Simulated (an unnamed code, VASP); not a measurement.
Two plane-wave programs on AgRuC6N6

File INCAR:

```
  PREC = Accurate
  ENCUT = 520
  EDIFF = 1E-6
  ISMEAR = 0
  SIGMA = 0.1
  LREAL = F
  LASPH = T
  NELM = 150
  ALGO = Normal
  ISIF = 2
  LWAVE = F
  LCHARG = F
  ISPIN = 2
  MAGMOM = 0 1 0 0 0 0 0 0 0 0 0 0 0 0
  LORBIT = 11
  LMAXMIX = 4
  GGA = PE
  NBANDS = 56
```

The input KPOINTS:

```
Automatic mesh
0
Gamma
  4 4 4
```

Contents of POSCAR:

```
AgRuC6N6
1.0
    0.0000000000      5.1860000000      5.1860000000
    5.1860000000      0.0000000000      5.1860000000
    5.1860000000      5.1860000000      0.0000000000
Ag Ru C N
1 1 6 6
Direct
    0.5000000000      0.5000000000      0.5000000000
    0.0000000000      0.0000000000      0.0000000000
    0.8172001500      0.1827998500      0.1827998500
    0.1827998500      0.8172001500      0.1827998500
    0.1827998500      0.1827998500      0.8172001500
    0.1827998500      0.8172001500      0.8172001500
    0.8172001500      0.1827998500      0.8172001500
    0.8172001500      0.8172001500      0.1827998500
    0.7043964500      0.2956035500      0.2956035500
    0.2956035500      0.7043964500      0.2956035500
    0.2956035500      0.2956035500      0.7043964500
    0.2956035500      0.7043964500      0.7043964500
    0.7043964500      0.2956035500      0.7043964500
    0.7043964500      0.7043964500      0.2956035500
```

Input for the unnamed code:

```yaml
crystal:
  lattice:
    - [0.0, 5.186, 5.186]
    - [5.186, 0.0, 5.186]
    - [5.186, 5.186, 0.0]
  atoms:
    - { symbol: Ag, position: [0.5, 0.5, 0.5] }
    - { symbol: Ru, position: [0.0, 0.0, 0.0], spin: 1.0 }
    - { symbol: C, position: [0.81720015, 0.18279985, 0.18279985] }
    - { symbol: C, position: [0.18279985, 0.81720015, 0.18279985] }
    - { symbol: C, position: [0.18279985, 0.18279985, 0.81720015] }
    - { symbol: C, position: [0.18279985, 0.81720015, 0.81720015] }
    - { symbol: C, position: [0.81720015, 0.18279985, 0.81720015] }
    - { symbol: C, position: [0.81720015, 0.81720015, 0.18279985] }
    - { symbol: "N", position: [0.70439645, 0.29560355, 0.29560355] }
    - { symbol: "N", position: [0.29560355, 0.70439645, 0.29560355] }
    - { symbol: "N", position: [0.29560355, 0.29560355, 0.70439645] }
    - { symbol: "N", position: [0.29560355, 0.70439645, 0.70439645] }
    - { symbol: "N", position: [0.70439645, 0.29560355, 0.70439645] }
    - { symbol: "N", position: [0.70439645, 0.70439645, 0.29560355] }
basis:
  ecutwfc: 420
kpoints:
  mp_grid: { grid: [4, 4, 4] }
hamiltonian:
  xc: pbe
scf:
  occupations: { method: gaussian, width: 0.1 }
  lower_state_search: "off"
output:
  forces: true
  stress: true
  eigenvalues: true
  populations: true
magnetization:
  spin_polarized: true
```

Alike in both runs: task single point; functional PBE; k mesh 4 × 4 × 4; occupations gaussian, width 0.1 eV; collinear spin.

|  | VASP | unnamed code |
| --- | --- | --- |
| version | VASP 6.6.1 | unnamed code |
| potentials or method | VASP PAW PBE potentials, release 64 (Ag, Ru_pv, C, N) | scalar-relativistic, plane waves, PAW |
| plane-wave cutoff (eV) | 520 | 420 |
| valence electrons in the cell | 79 | 89 |

|  | VASP | unnamed code | unnamed code less VASP |
| --- | --- | --- | --- |
| gap on the k mesh at the Fermi level (eV) | none | none | - |
| pressure (GPa) | 7.5 | 8.0 | +0.51 |
| rms of the force components (eV/Å) | 0.938 | 1.165 | +0.2266 |
| net moment per atom (μB) | 0.00 | 0.21 | +0.208 |
| size of the moment on the site where the two differ most (μB) | 0.00 | 0.89 | +0.888 |

The net moments are unlike, so the other rows may belong to different states. Site moments also hang on the region over which each program counts them. Atom by atom the forces differ by 0.387 eV/Å (rms over components). A gap of «none» marks a metal or a gap that the smearing closes. VASP's potentials hold 79 valence electrons a cell and the unnamed code's 89, so a difference there can come from the potentials and not from the codes.

Noted on VASP's run: the standard files for N, O and F lose accuracy on very short bonds.

Run times:

|  | unnamed code | VASP |
| --- | --- | --- |
| wall time | 23 s | not given |
| run on | 1 thread | 1 core |
| processor | Intel Xeon Platinum 8488C (Sapphire Rapids) | Intel Xeon 8481C |
| launch command | `dft run input.yaml --threads 1 --pin off --max-ram 2560MiB --backend cpu --events-out ev --progress --plain --runs-dir out` | `mpirun -np 1 vasp_std > vasp.out` |

Each run was timed once on a shared host, so it is rough. A time includes anything else that the run computed. The unnamed code was a development build.
